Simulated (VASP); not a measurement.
# Si6Sn in VASP: further runs

Si6Sn is run at these levels: PBE; tasks: single point.

Program: VASP 6.6.1. These are calculated values, not measurements. Logs are shortened: lines on timing, memory, paths and dates and some standing lists are left out, and cuts for length are marked.

## (1) The cell of the first run

It takes space group P6/mmm (No. 191, hexagonal). Conventional cell: a = 6.868 Å, b = 6.868 Å, c = 4.381 Å, α = 90.00°, β = 90.00°, γ = 120.00°. Si (site symmetry m2m) has 3 Si at 2.29 Å within 3.0 Å. Sn (site symmetry 6/mmm) has 12 Si at 3.17 Å within 4.2 Å.

The cell was generated, and may not be a known phase.

## (2) Single point, PBE

INCAR reads:

```
  ALGO = Normal
  EDIFF = 1E-6
  ENCUT = 500
  GGA = PE
  GGA_COMPAT = False
  ISIF = 2
  ISMEAR = 0
  LASPH = True
  LCHARG = False
  LREAL = False
  LWAVE = False
  NBANDS = 28
  NELM = 120
  PREC = Accurate
  SIGMA = 0.2
```

KPOINTS reads:

```
k-points
0
Gamma
  4 4 3
```

POSCAR reads:

```
Si6Sn
1.0
    6.8677646444      0.0000000000      0.0000000000
   -3.4338823222      5.9476586493      0.0000000000
    0.0000000000      0.0000000000      4.3806408353
Si Sn
6 1
Direct
    0.3336301051      0.0000000000      0.5000000000
    0.6663698949      0.0000000000      0.5000000000
    0.0000000000      0.3336301051      0.5000000000
    0.0000000000      0.6663698949      0.5000000000
    0.6663698949      0.6663698949      0.5000000000
    0.3336301051      0.3336301051      0.5000000000
    0.0000000000      0.0000000000      0.0000000000
```

Potentials or basis: VASP PAW PBE potentials, release 64 (Si, Sn_d).

Command:

```bash
$ cat potpaw_PBE.64/Si/POTCAR potpaw_PBE.64/Sn_d/POTCAR > POTCAR
$ mpirun -np 1 vasp_std > vasp.out
```

OUTCAR:

```text
EDIFF = 1E-6
   ENCUT = 500
   GGA = PE
   ISIF = 2
   ISMEAR = 0
   LASPH = True
   LREAL = False
   NELM = 120
   PREC = Accurate

 ion  position               nearest neighbor table
   1  0.334  0.000  0.500-   2 2.29   4 2.29   6 2.29   7 3.17   7 3.17
   2  0.666  0.000  0.500-   1 2.29   3 2.29   5 2.29   7 3.17   7 3.17
   3  0.000  0.334  0.500-   4 2.29   6 2.29   2 2.29   7 3.17   7 3.17
   4  0.000  0.666  0.500-   3 2.29   5 2.29   1 2.29   7 3.17   7 3.17
   5  0.666  0.666  0.500-   6 2.29   4 2.29   2 2.29   7 3.17   7 3.17
   6  0.334  0.334  0.500-   5 2.29   3 2.29   1 2.29   7 3.17   7 3.17
   7  0.000  0.000  0.000-   1 3.17   2 3.17   1 3.17   2 3.17   5 3.17   6 3.17   3 3.17   4 3.17
                             3 3.17   4 3.17   5 3.17   6 3.17

  LATTYP: Found a hexagonal cell.
 ALAT       =     6.8677646444
 C/A-ratio  =     0.6378554103

  Lattice vectors:

 A1 = (   6.8677646444,   0.0000000000,   0.0000000000)
 A2 = (  -3.4338823222,   5.9476586493,   0.0000000000)
 A3 = (   0.0000000000,   0.0000000000,   4.3806408353)

Analysis of symmetry for initial positions (statically):
=====================================================================
 Subroutine PRICEL returns:
 Original cell was already a primitive cell.

 Routine SETGRP: Setting up the symmetry group for a
 hexagonal supercell.

 Subroutine GETGRP returns: Found 24 space group operations
 (whereof 24 operations were pure point group operations)
 out of a pool of 24 trial point group operations.

The static configuration has the point symmetry D_6h.

Analysis of symmetry for dynamics (positions and initial velocities):
=====================================================================
 Subroutine PRICEL returns:
 Original cell was already a primitive cell.

 Routine SETGRP: Setting up the symmetry group for a
 hexagonal supercell.

 Subroutine GETGRP returns: Found 24 space group operations
 (whereof 24 operations were pure point group operations)
 out of a pool of 24 trial point group operations.

The dynamic configuration has the point symmetry D_6h.

 Subroutine INISYM returns: Found 24 space group operations
 (whereof 24 operations are pure point group operations),
 and found     1 'primitive' translations

----------------------------------------------------------------------------------------

                                     Primitive cell

  volume of cell :     178.9366

  direct lattice vectors                    reciprocal lattice vectors
     6.867764644  0.000000000  0.000000000     0.145607785  0.084066694  0.000000000
    -3.433882322  5.947658649  0.000000000     0.000000000  0.168133388  0.000000000
     0.000000000  0.000000000  4.380640835     0.000000000  0.000000000  0.228277103

  length of vectors
     6.867764644  6.867764644  4.380640835     0.168133388  0.168133388  0.228277103

  position of ions in fractional coordinates (direct lattice)
     0.333630105  0.000000000  0.500000000
     0.666369895  0.000000000  0.500000000
     0.000000000  0.333630105  0.500000000
     0.000000000  0.666369895  0.500000000
     0.666369895  0.666369895  0.500000000
     0.333630105  0.333630105  0.500000000
     0.000000000  0.000000000  0.000000000

  ion indices of the primitive-cell ions
   primitive index   ion index
                 1           1
                 2           2
                 3           3
                 4           4
                 5           5
                 6           6
                 7           7

----------------------------------------------------------------------------------------

 KPOINTS: k-points

Automatic generation of k-mesh.
 Grid dimensions read from file:
 generate k-points for:    4    4    3

 Generating k-lattice:

  Cartesian coordinates                     Fractional coordinates (reciprocal lattice)
     0.036401946  0.021016674  0.000000000     0.250000000  0.000000000  0.000000000
     0.000000000  0.042033347  0.000000000     0.000000000  0.250000000  0.000000000
     0.000000000  0.000000000  0.076092368     0.000000000  0.000000000  0.333333333

  Length of vectors
     0.042033347  0.042033347  0.076092368

  Shift w.r.t. Gamma in fractional coordinates (k-lattice)
     0.000000000  0.000000000  0.000000000

 Subroutine IBZKPT returns following result:
 ===========================================

 Found      8 irreducible k-points:

 Following reciprocal coordinates:
            Coordinates               Weight
  0.000000  0.000000  0.000000      1.000000
  0.250000  0.000000  0.000000      6.000000
  0.500000  0.000000  0.000000      3.000000
  0.250000  0.250000  0.000000      6.000000
  0.000000  0.000000  0.333333      2.000000
  0.250000  0.000000  0.333333     12.000000
  0.500000  0.000000  0.333333      6.000000
  0.250000  0.250000  0.333333     12.000000
   k-points           NKPTS =      8   k-points in BZ     NKDIM =      8   number of bands    NBANDS=     28
   number of dos      NEDOS =    301   number of ions     NIONS =      7
   total plane-waves  NPLWV =  80000
   dimension x,y,z NGX =    50 NGY =   50 NGZ =   32
   dimension x,y,z NGXF=   100 NGYF=  100 NGZF=   64
   ions per type =               6   1
   NGX,Y,Z   is equivalent  to a cutoff of  12.10, 12.10, 12.14 a.u.
   NGXF,Y,Z  is equivalent  to a cutoff of  24.21, 24.21, 24.29 a.u.
 SYSTEM =  unknown system
   PREC   = accura    normal or accurate (medium, high low for compatibility)
   ISTART =      0    job   : 0-new  1-cont  2-samecut
   ICHARG =      2    charge: 1-file 2-atom 10-const
   ISPIN  =      1    spin polarized calculation?
   LNONCOLLINEAR =      F non collinear calculations
   LSORBIT =      F    spin-orbit coupling
   LASPH  =      T    aspherical Exc in radial PAW
   ENCUT  =  500.0 eV  36.75 Ry    6.06 a.u.  12.52 12.52  7.99*2*pi/ulx,y,z
   NELM   =    120;   NELMIN=  2; NELMDL= -5     # of ELM steps
   EDIFF  = 0.1E-05   stopping-criterion for ELM
   LREAL  =      F    real-space projection
   EDIFFG = 0.1E-04   stopping-criterion for IOM
   NSW    =      0    number of steps for IOM
   IBRION =     -1    ionic relax: 0-MD 1-quasi-New 2-CG
   NFREE  =      0    steps in history (QN), initial steepest desc. (CG)
   ISIF   =      2    stress and relaxation
   ISYM   =      2    0-nonsym 1-usesym 2-fastsym
   POTIM  = 0.5000    time-step for ionic-motion
   TEBEG  =    0.0;   TEEND  =   0.0 temperature during run
   PSTRESS=    0.0 pullay stress
   NELECT =      38.0000    total number of electrons
   NUPDOWN=      -1.0000    fix difference up-down
   EMIN   =  10.00;   EMAX   =-10.00  energy-range for DOS
   EFERMI =   0.00;   METHOD = LEGACY
   ISMEAR =     0;   SIGMA  =   0.20  broadening in eV -4-tet -1-fermi 0-gaus
   EFERMI_NEDOS =   21; number of points for ismear=-14 and -15
   IALGO  =     38    algorithm
   IMIX   =      4    mixing-type and parameters
     AMIX     =   0.40;   BMIX     =  1.00
     AMIX_MAG =   1.60;   BMIX_MAG =  1.00
  volume/ion in A,a.u.               =      25.56       172.50
  Fermi-wavevector in a.u.,A,eV,Ry     =   0.976719  1.845731 12.979688  0.953980
  Thomas-Fermi vector in A             =   2.107360
   LORBIT       =      0    0 simple, 1 ext, 2 COOP (PROOUT), +10 PAW based schemes
   GGA     = PE    functional components
   LHFCALC =     F    Hartree Fock is set to
   AEXX    =    0.0000 exact exchange contribution
   IVDW    =     0    specifies the selected vdW correction
   LEPSILON=     F    determine dielectric tensor
   LRPA    =     F    only Hartree local field effects (RPA)
 non-spin polarized calculation
 Gauss-broadening in eV      SIGMA  =   0.20
  energy-cutoff  :      500.00
  volume of cell :      178.94
 maximum number of plane-waves:      4570
   NGX = 25   NGY = 25   NGZ = 15

 number of electron      38.0000007 magnetization

 Free energy of the ion-electron system (eV)
  ---------------------------------------------------
  ext. energy  EPLUGINS =         0.00000000
  ---------------------------------------------------
  free energy    TOTEN  =       -32.17897582 eV

  energy without entropy =      -32.10645199  energy(sigma->0) =      -32.14271390

 E-fermi :   4.7190     XC(G=0):  -8.6309

 val. band max:        4.6897623488   @ k =   0.2500   0.2500   0.3333
 cond. band min:       4.7284909712   @ k =   0.0000   0.0000   0.0000
 fundamental gap:      0.0387286223
 Fermi energy:         4.7190405538

 k-point     1 :       0.0000    0.0000    0.0000
  band No.  band energies     occupation
      1     -17.0498      2.00000
      2     -17.0498      2.00000
      3     -17.0233      2.00000
      4     -17.0233      2.00000
      5     -17.0129      2.00000
      6      -7.3247      2.00000
[... 20 lines left out ...]
     27       7.5665      0.00000
     28       8.9146      0.00000

 k-point     2 :       0.2500    0.0000    0.0000
  band No.  band energies     occupation
      1     -17.0498      2.00000
      2     -17.0498      2.00000
      3     -17.0233      2.00000
      4     -17.0233      2.00000
      5     -17.0129      2.00000
      6      -7.1126      2.00000
[... 20 lines left out ...]
     27       7.6341      0.00000
     28       7.9978      0.00000

 k-point     3 :       0.5000    0.0000    0.0000
  band No.  band energies     occupation
      1     -17.0498      2.00000
      2     -17.0498      2.00000
      3     -17.0233      2.00000
      4     -17.0233      2.00000
      5     -17.0129      2.00000
      6      -6.7102      2.00000
[... 120 lines left out ...]
      3     -17.0283      2.00000
      4     -17.0282      2.00000
      5     -17.0026      2.00000
      6      -6.2446      2.00000
[... 20 lines left out ...]
     27       7.5449      0.00000
     28       9.2766      0.00000

 k-point     8 :       0.2500    0.2500    0.3333
  band No.  band energies     occupation
      1     -17.0493      2.00000
      2     -17.0492      2.00000
      3     -17.0283      2.00000
      4     -17.0282      2.00000
      5     -17.0026      2.00000
      6      -6.3153      2.00000
[... 20 lines left out ...]
     27       8.7493      0.00000
     28       9.1817      0.00000

------------------------ aborting loop because EDIFF is reached ----------------------------------------

  FORCE on cell =-STRESS in cart. coord.  units (eV):
  Direction    XX          YY          ZZ          XY          YZ          ZX
  --------------------------------------------------------------------------------------
  -------------------------------------------------------------------------------------
  Total       -0.2237058     -0.2237058     -0.0274991      0.0000000     -0.0000000      0.0000000
  in kB       -2.0030362     -2.0030362     -0.2462236      0.0000000     -0.0000000      0.0000000
  external PRESSURE =      -1.4174320 kB  Pullay stress =       0.0000000 kB

 VOLUME and BASIS-vectors are now :
 -----------------------------------------------------------------------------
  energy-cutoff  :      500.00
  volume of cell :      178.94
      direct lattice vectors                 reciprocal lattice vectors
     6.867764644  0.000000000  0.000000000     0.145607785  0.084066694  0.000000000
    -3.433882322  5.947658649  0.000000000     0.000000000  0.168133388  0.000000000
     0.000000000  0.000000000  4.380640835     0.000000000  0.000000000  0.228277103

 POSITION                                       TOTAL-FORCE (eV/Angst)
 -----------------------------------------------------------------------------------
      2.29129      0.00000      2.19032         0.002266      0.000000      0.000000
      4.57647      0.00000      2.19032        -0.002266     -0.000000      0.000000
     -1.14565      1.98432      2.19032        -0.001133      0.001963     -0.000000
     -2.28824      3.96334      2.19032         0.001133     -0.001963     -0.000000
      2.28824      3.96334      2.19032        -0.001133     -0.001963     -0.000000
      1.14565      1.98432      2.19032         0.001133      0.001963      0.000000
      0.00000      0.00000      0.00000         0.000000      0.000000      0.000000
 -----------------------------------------------------------------------------------
    total drift:                               -0.000000     -0.000000      0.000000

  FREE ENERGIE OF THE ION-ELECTRON SYSTEM (eV)
  ---------------------------------------------------
  free  energy   TOTEN  =       -32.1789758227 eV

  energy  without entropy=      -32.1064519863  energy(sigma->0) =      -32.14271390
```

Run time: 36 s. Hardware: 1 thread of Intel Xeon 8481C, shared host; peak memory 0.26 GiB.

What came out:

```
Free energy            : -32.1790 eV
Pressure               : -0.1 GPa
Band gap on the k mesh : zero (bands 19 and 20 overlap by 1.47 eV)
```

Forces on the atoms (eV/Å):
```
Si   0.002  0.000  0.000
Si  -0.002  0.000  0.000
Si  -0.001  0.002  0.000
Si   0.001 -0.002  0.000
Si  -0.001 -0.002  0.000
Si   0.001  0.002  0.000
Sn   0.000  0.000  0.000
```

Levels at points of the mesh, in eV from the Fermi level:
```tsv
k point	band 16	band 17	band 18	band 19	band 20	band 21
(0.00, 0.00, 0.00)	-2.14	0.01	0.01	0.37	0.49	0.49
(0.50, 0.00, 0.00)	-2.81	-1.63	-0.69	0.23	0.67	0.79
```

Caveat: the k points lie up to 0.48 Å⁻¹ apart, too coarse for converged energies and pressures of a metal; spin-orbit coupling is left out, which moves the levels of the heavy elements.

## (3) Single point, PBE

This run uses another cell than the first one, of 17.61 Å³/atom.

INCAR reads:

```
SYSTEM = Si6Sn
ALGO = Normal
EDIFF = 1E-6
ENCUT = 500
GGA = PE
GGA_COMPAT = .False.
ISIF = 2
ISMEAR = 0
LASPH = .True.
LCHARG = .False.
LREAL = .False.
LWAVE = .False.
NBANDS = 28
NELM = 120
PREC = Accurate
SIGMA = 0.2
```

KPOINTS reads:

```
k-points
0
Gamma
  4 4 3
  0 0 0
```

POSCAR reads:

```
Si6Sn
1.0
    5.3827593806      0.0000000028      0.0000000000
   -2.6913796927      4.6616063647      0.0000000000
    0.0000000000      0.0000000000      4.9128856452
Si Sn
6 1
Direct
    0.5000208273      0.0000000000      0.2509287645
    0.0000000000      0.5000208273      0.2509287645
    0.4999791727      0.4999791727      0.2509287645
    0.0000000000      0.4999791727      0.7490712355
    0.4999791727      0.0000000000      0.7490712355
    0.5000208273      0.5000208273      0.7490712355
    0.0000000000      0.0000000000      0.0000000000
```

Potentials or basis: VASP PAW PBE potentials, release 64 (Si, Sn_d).

Command:

```bash
$ cat potpaw_PBE.64/Si/POTCAR potpaw_PBE.64/Sn_d/POTCAR > POTCAR
$ mpirun -np 1 vasp_std > vasp.out
```

Run time: 25 s. Hardware: 1 thread of Intel Xeon 8481C, shared host; peak memory 0.23 GiB.

It converged, with:

```
Free energy            : -33.8962 eV
Pressure               : -0.2 GPa
Largest force          : 0.014 eV/Å
Band gap on the k mesh : zero (bands 19 and 20 overlap by 1.01 eV)
```

Forces on the atoms (eV/Å):
```
Si   0.000  0.000  0.014
Si   0.000  0.000  0.014
Si   0.000  0.000  0.014
Si   0.000  0.000 -0.014
Si   0.000  0.000 -0.014
Si   0.000  0.000 -0.014
Sn   0.000  0.000  0.000
```

Stress tensor (GPa, compression positive):
```
-0.28  0.00  0.00
 0.00 -0.28  0.00
 0.00  0.00 -0.04
```

Levels at points of the mesh, in eV from the Fermi level:
```csv
k point,band 16,band 17,band 18,band 19,band 20,band 21,band 22,band 23
"(0.00, 0.00, 0.00)",-2.18,-2.18,-1.41,-1.41,-0.28,-0.28,1.24,1.74
"(0.50, 0.00, 0.00)",-2.18,-2.03,-1.59,-1.03,-0.89,0.96,2.42,2.92
```

Caveat: the k points lie up to 0.43 Å⁻¹ apart, too coarse for converged energies and pressures of a metal; spin-orbit coupling is left out, which moves the levels of the heavy elements.

The gap in the log of VASP goes by the Fermi energy; the results here count the filled bands.